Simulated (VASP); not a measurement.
A run of VASP 6.6.1 is set up as follows.

Contents of INCAR:

```
SYSTEM = MoS2
PREC = Accurate
ENCUT = 500
EDIFF = 1E-6
ISMEAR = -1
SIGMA = 0.1
LREAL = .FALSE.
LASPH = .TRUE.
NELM = 120
ALGO = Normal
ISIF = 2
LWAVE = .FALSE.
LCHARG = .FALSE.
NBANDS = 35
GGA_COMPAT = .FALSE.
```

KPOINTS

```
regular mesh
0
G
  8 8 1
  0 0 0
```

File POSCAR:

```
MoS2
1.0
    3.1845414578      0.0000000000      0.0000000000
   -1.5922707289      2.7578938019      0.0000000000
    0.0000000000      0.0000000000     21.6705347200
Mo S
2 4
Direct
    0.6666666667      0.3333333333      0.1374093879
    0.3333333333      0.6666666667      0.8625906121
    0.3333333333      0.6666666667      0.2080033794
    0.6666666667      0.3333333333      0.9333304005
    0.3333333333      0.6666666667      0.0666695995
    0.6666666667      0.3333333333      0.7919966206
```

Potentials or basis: VASP PAW LDA potentials, release 64 (Mo_sv, S).

The run is started by

```console
$ cat potpaw_LDA.64/Mo_sv/POTCAR potpaw_LDA.64/S/POTCAR > POTCAR
$ mpirun -np 1 vasp_std > vasp.out
```

Problem. What does it give for the band gap on the k mesh?

Solution. 1.04 eV (least direct gap 1.91 eV).

Problem. Estimate the largest force.

Solution. 0.024 eV/Å.

Forces on the atoms (eV/Å):
```
Mo   0.000  0.000  0.002
Mo   0.000  0.000 -0.002
S    0.000  0.000  0.024
S    0.000  0.000  0.011
S    0.000  0.000 -0.011
S    0.000  0.000 -0.024
```

Caveat: there is no dipole correction, which matters where the two faces differ.

The LDA single point behind this (6 atoms in its input) took 2.4 min on one MPI rank of Intel Xeon 8481C. The host was shared, so the time is rough.
